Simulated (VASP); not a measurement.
# SnTe (Pm-3m) in VASP: single point with LDA

Aim: the single point of SnTe with LDA.

Everything below comes from runs of VASP 6.6.1. Logs are shortened: lines on timing, memory, paths and dates and some standing lists are left out, and cuts for length are marked.

**1. The cell of the first run**

Symmetry: Pm-3m, No. 221, cubic system. Conventional cell: a = 3.905 Å, b = 3.905 Å, c = 3.905 Å, α = 90.00°, β = 90.00°, γ = 90.00°. Within 4.4 Å of Sn (site symmetry m-3m) lie 8 Te at 3.38 Å and 6 Sn at 3.90 Å. Within 4.4 Å of Te (site symmetry m-3m) lie 8 Sn at 3.38 Å and 6 Te at 3.90 Å.

**2. Single point, LDA**

INCAR reads:

```
SYSTEM = SnTe
  PREC = Accurate
  ENCUT = 500
  EDIFF = 1E-6
  ISMEAR = 0
  SIGMA = 0.15
  LREAL = .False.
  LASPH = .True.
  NELM = 120
  ALGO = Normal
  ISIF = 2
  LWAVE = .False.
  LCHARG = .False.
  NBANDS = 17
  GGA_COMPAT = .False.
```

KPOINTS reads:

```
Automatic mesh
0
Gamma
  14 14 14
  0 0 0
```

POSCAR reads:

```
SnTe
1.0
    3.9047000000      0.0000000000      0.0000000000
    0.0000000000      3.9047000000      0.0000000000
    0.0000000000      0.0000000000      3.9047000000
Sn Te
1 1
Direct
    0.0000000000      0.0000000000      0.0000000000
    0.5000000000      0.5000000000      0.5000000000
```

Potentials or basis: VASP PAW LDA potentials, release 64 (Sn_d, Te).

Command:

```bash
$ cat potpaw_LDA.64/Sn_d/POTCAR potpaw_LDA.64/Te/POTCAR > POTCAR
$ mpirun -np 1 vasp_std > vasp.out
```

OUTCAR:

```text
SYSTEM = SnTe
   PREC = Accurate
   ENCUT = 500
   EDIFF = 1E-6
   ISMEAR = 0
   LREAL = .False.
   LASPH = .True.
   NELM = 120
   ISIF = 2

 ion  position               nearest neighbor table
   1  0.000  0.000  0.000-   2 3.38   2 3.38   2 3.38   2 3.38   2 3.38   2 3.38   2 3.38   2 3.38

   2  0.500  0.500  0.500-   1 3.38   1 3.38   1 3.38   1 3.38   1 3.38   1 3.38   1 3.38   1 3.38

  LATTYP: Found a simple cubic cell.
 ALAT       =     3.9047000000

  Lattice vectors:

 A1 = (   3.9047000000,   0.0000000000,   0.0000000000)
 A2 = (   0.0000000000,   3.9047000000,   0.0000000000)
 A3 = (   0.0000000000,   0.0000000000,   3.9047000000)

Analysis of symmetry for initial positions (statically):
=====================================================================
 Subroutine PRICEL returns:
 Original cell was already a primitive cell.

 Routine SETGRP: Setting up the symmetry group for a
 simple cubic supercell.

 Subroutine GETGRP returns: Found 48 space group operations
 (whereof 48 operations were pure point group operations)
 out of a pool of 48 trial point group operations.

The static configuration has the point symmetry O_h .

Analysis of symmetry for dynamics (positions and initial velocities):
=====================================================================
 Subroutine PRICEL returns:
 Original cell was already a primitive cell.

 Routine SETGRP: Setting up the symmetry group for a
 simple cubic supercell.

 Subroutine GETGRP returns: Found 48 space group operations
 (whereof 48 operations were pure point group operations)
 out of a pool of 48 trial point group operations.

The dynamic configuration has the point symmetry O_h .

 Subroutine INISYM returns: Found 48 space group operations
 (whereof 48 operations are pure point group operations),
 and found     1 'primitive' translations

----------------------------------------------------------------------------------------

                                     Primitive cell

  volume of cell :      59.5337

  direct lattice vectors                    reciprocal lattice vectors
     3.904700000  0.000000000  0.000000000     0.256101621  0.000000000  0.000000000
     0.000000000  3.904700000  0.000000000     0.000000000  0.256101621  0.000000000
     0.000000000  0.000000000  3.904700000     0.000000000  0.000000000  0.256101621

  length of vectors
     3.904700000  3.904700000  3.904700000     0.256101621  0.256101621  0.256101621

  position of ions in fractional coordinates (direct lattice)
     0.000000000  0.000000000  0.000000000
     0.500000000  0.500000000  0.500000000

  ion indices of the primitive-cell ions
   primitive index   ion index
                 1           1
                 2           2

----------------------------------------------------------------------------------------

 KPOINTS: Automatic mesh

Automatic generation of k-mesh.
 Grid dimensions read from file:
 generate k-points for:   14   14   14

 Generating k-lattice:

  Cartesian coordinates                     Fractional coordinates (reciprocal lattice)
     0.018292973  0.000000000  0.000000000     0.071428571  0.000000000  0.000000000
     0.000000000  0.018292973  0.000000000     0.000000000  0.071428571  0.000000000
     0.000000000  0.000000000  0.018292973     0.000000000  0.000000000  0.071428571

  Length of vectors
     0.018292973  0.018292973  0.018292973

  Shift w.r.t. Gamma in fractional coordinates (k-lattice)
     0.000000000  0.000000000  0.000000000

 Subroutine IBZKPT returns following result:
 ===========================================

 Found    120 irreducible k-points:

 Following reciprocal coordinates:
            Coordinates               Weight
  0.000000  0.000000  0.000000      1.000000
  0.071429  0.000000  0.000000      6.000000
  0.142857  0.000000  0.000000      6.000000
  0.214286  0.000000  0.000000      6.000000
  0.285714  0.000000  0.000000      6.000000
  0.357143  0.000000  0.000000      6.000000
[... 16 lines left out ...]
  0.285714  0.214286  0.000000     24.000000
  0.357143  0.214286  0.000000     24.000000
 [... further k-points ...]
   k-points           NKPTS =    120   k-points in BZ     NKDIM =    120   number of bands    NBANDS=     17
   number of dos      NEDOS =    301   number of ions     NIONS =      2
   total plane-waves  NPLWV =  21952
   dimension x,y,z NGX =    28 NGY =   28 NGZ =   28
   dimension x,y,z NGXF=    56 NGYF=   56 NGZF=   56
   ions per type =               1   1
   NGX,Y,Z   is equivalent  to a cutoff of  11.92, 11.92, 11.92 a.u.
   NGXF,Y,Z  is equivalent  to a cutoff of  23.84, 23.84, 23.84 a.u.
 SYSTEM =  SnTe
   PREC   = accura    normal or accurate (medium, high low for compatibility)
   ISTART =      0    job   : 0-new  1-cont  2-samecut
   ICHARG =      2    charge: 1-file 2-atom 10-const
   ISPIN  =      1    spin polarized calculation?
   LNONCOLLINEAR =      F non collinear calculations
   LSORBIT =      F    spin-orbit coupling
   LASPH  =      T    aspherical Exc in radial PAW
   ENCUT  =  500.0 eV  36.75 Ry    6.06 a.u.   7.12  7.12  7.12*2*pi/ulx,y,z
   NELM   =    120;   NELMIN=  2; NELMDL= -5     # of ELM steps
   EDIFF  = 0.1E-05   stopping-criterion for ELM
   LREAL  =      F    real-space projection
   EDIFFG = 0.1E-04   stopping-criterion for IOM
   NSW    =      0    number of steps for IOM
   IBRION =     -1    ionic relax: 0-MD 1-quasi-New 2-CG
   NFREE  =      0    steps in history (QN), initial steepest desc. (CG)
   ISIF   =      2    stress and relaxation
   ISYM   =      2    0-nonsym 1-usesym 2-fastsym
   POTIM  = 0.5000    time-step for ionic-motion
   TEBEG  =    0.0;   TEEND  =   0.0 temperature during run
   PSTRESS=    0.0 pullay stress
   NELECT =      20.0000    total number of electrons
   NUPDOWN=      -1.0000    fix difference up-down
   EMIN   =  10.00;   EMAX   =-10.00  energy-range for DOS
   EFERMI =   0.00;   METHOD = LEGACY
   ISMEAR =     0;   SIGMA  =   0.15  broadening in eV -4-tet -1-fermi 0-gaus
   EFERMI_NEDOS =   21; number of points for ismear=-14 and -15
   IALGO  =     38    algorithm
   IMIX   =      4    mixing-type and parameters
     AMIX     =   0.40;   BMIX     =  1.00
     AMIX_MAG =   1.60;   BMIX_MAG =  1.00
  volume/ion in A,a.u.               =      29.77       200.88
  Fermi-wavevector in a.u.,A,eV,Ry     =   1.138057  2.150615 17.621893  1.295173
  Thomas-Fermi vector in A             =   2.274761
   LORBIT       =      0    0 simple, 1 ext, 2 COOP (PROOUT), +10 PAW based schemes
   GGA     = CA    functional components
   LHFCALC =     F    Hartree Fock is set to
   AEXX    =    0.0000 exact exchange contribution
   IVDW    =     0    specifies the selected vdW correction
   LEPSILON=     F    determine dielectric tensor
   LRPA    =     F    only Hartree local field effects (RPA)
 non-spin polarized calculation
 Gauss-broadening in eV      SIGMA  =   0.15
  energy-cutoff  :      500.00
  volume of cell :       59.53
 maximum number of plane-waves:      1532
   NGX = 15   NGY = 15   NGZ = 15

 number of electron      19.9999991 magnetization

 Free energy of the ion-electron system (eV)
  ---------------------------------------------------
  ext. energy  EPLUGINS =         0.00000000
  ---------------------------------------------------
  free energy    TOTEN  =        -8.34874890 eV

  energy without entropy =       -8.33405079  energy(sigma->0) =       -8.34139985

 E-fermi :   6.8024     XC(G=0): -10.0888

 val. band max:        6.7995574229   @ k =   0.5000   0.4286   0.3571
 cond. band min:       6.8117305103   @ k =   0.3571   0.3571   0.0000
 fundamental gap:      0.0121730873
 Fermi energy:         6.8024039054

 k-point     1 :       0.0000    0.0000    0.0000
  band No.  band energies     occupation
      1     -14.6715      2.00000
      2     -14.6715      2.00000
      3     -14.6349      2.00000
      4     -14.6349      2.00000
      5     -14.6349      2.00000
      6      -5.4934      2.00000
[... 9 lines left out ...]
     16      17.6993      0.00000
     17      17.6993      0.00000

 k-point     2 :       0.0714    0.0000    0.0000
  band No.  band energies     occupation
      1     -14.6714      2.00000
      2     -14.6698      2.00000
      3     -14.6354      2.00000
      4     -14.6354      2.00000
      5     -14.6348      2.00000
      6      -5.4536      2.00000
[... 9 lines left out ...]
     16      17.4789      0.00000
     17      17.4793      0.00000

 k-point     3 :       0.1429    0.0000    0.0000
  band No.  band energies     occupation
      1     -14.6712      2.00000
      2     -14.6652      2.00000
      3     -14.6369      2.00000
      4     -14.6369      2.00000
      5     -14.6347      2.00000
      6      -5.3361      2.00000
[... 9 lines left out ...]
     16      16.9551      0.00000
     17      17.2628      0.00000

 k-point     4 :       0.2143    0.0000    0.0000
  band No.  band energies     occupation
      1     -14.6710      2.00000
      2     -14.6586      2.00000
      3     -14.6391      2.00000
      4     -14.6391      2.00000
      5     -14.6346      2.00000
      6      -5.1481      2.00000
[... 9 lines left out ...]
     16      15.9347      0.00000
     17      17.2681      0.00000
[... 343 lines left out ...]
      1     -14.6643      2.00000
      2     -14.6517      2.00000
      3     -14.6441      2.00000
      4     -14.6389      2.00000
      5     -14.6383      2.00000
      6      -4.8181      2.00000
[... 9 lines left out ...]
     16      15.0487      0.00000
     17      15.4869      0.00000

 k-point    23 :       0.2857    0.2143    0.0000
  band No.  band energies     occupation
      1     -14.6629      2.00000
      2     -14.6470      2.00000
      3     -14.6454      2.00000
      4     -14.6410      2.00000
      5     -14.6383      2.00000
      6      -4.5892      2.00000
[... 9 lines left out ...]
     16      14.9291      0.00000
     17      15.3016      0.00000

 k-point    24 :       0.3571    0.2143    0.0000
  band No.  band energies     occupation
      1     -14.6621      2.00000
      2     -14.6495      2.00000
      3     -14.6430      2.00000
      4     -14.6392      2.00000
      5     -14.6381      2.00000
      6      -4.3431      2.00000
[... 9 lines left out ...]
     16      15.3734      0.00000
     17      16.2366      0.00000

 [... further k-points ...]

------------------------ aborting loop because EDIFF is reached ----------------------------------------

  FORCE on cell =-STRESS in cart. coord.  units (eV):
  Direction    XX          YY          ZZ          XY          YZ          ZX
  --------------------------------------------------------------------------------------
  -------------------------------------------------------------------------------------
  Total       -1.5746155     -1.5746155     -1.5746155     -0.0000000     -0.0000000      0.0000000
  in kB      -42.3762072    -42.3762072    -42.3762072     -0.0000000     -0.0000000      0.0000000
  external PRESSURE =     -42.3762072 kB  Pullay stress =       0.0000000 kB

 VOLUME and BASIS-vectors are now :
 -----------------------------------------------------------------------------
  energy-cutoff  :      500.00
  volume of cell :       59.53
      direct lattice vectors                 reciprocal lattice vectors
     3.904700000  0.000000000  0.000000000     0.256101621  0.000000000  0.000000000
     0.000000000  3.904700000  0.000000000     0.000000000  0.256101621  0.000000000
     0.000000000  0.000000000  3.904700000     0.000000000  0.000000000  0.256101621

 POSITION                                       TOTAL-FORCE (eV/Angst)
 -----------------------------------------------------------------------------------
      0.00000      0.00000      0.00000         0.000000      0.000000      0.000000
      1.95235      1.95235      1.95235         0.000000      0.000000      0.000000
 -----------------------------------------------------------------------------------
    total drift:                               -0.000000      0.000000     -0.000000

  FREE ENERGIE OF THE ION-ELECTRON SYSTEM (eV)
  ---------------------------------------------------
  free  energy   TOTEN  =        -8.3487489027 eV

  energy  without entropy=       -8.3340507930  energy(sigma->0) =       -8.34139985
```

It took 62 s on 1 thread of Intel Xeon 8259CL, shared host; peak memory 0.23 GiB.

What came out:

```
Free energy            : -8.3487 eV
Pressure               : -4.2 GPa
Band gap on the k mesh : zero (bands 10 and 11 overlap by 1.68 eV)
```

Caveat: the cell stands under tension; spin-orbit coupling is left out, which moves the levels of the heavy elements.
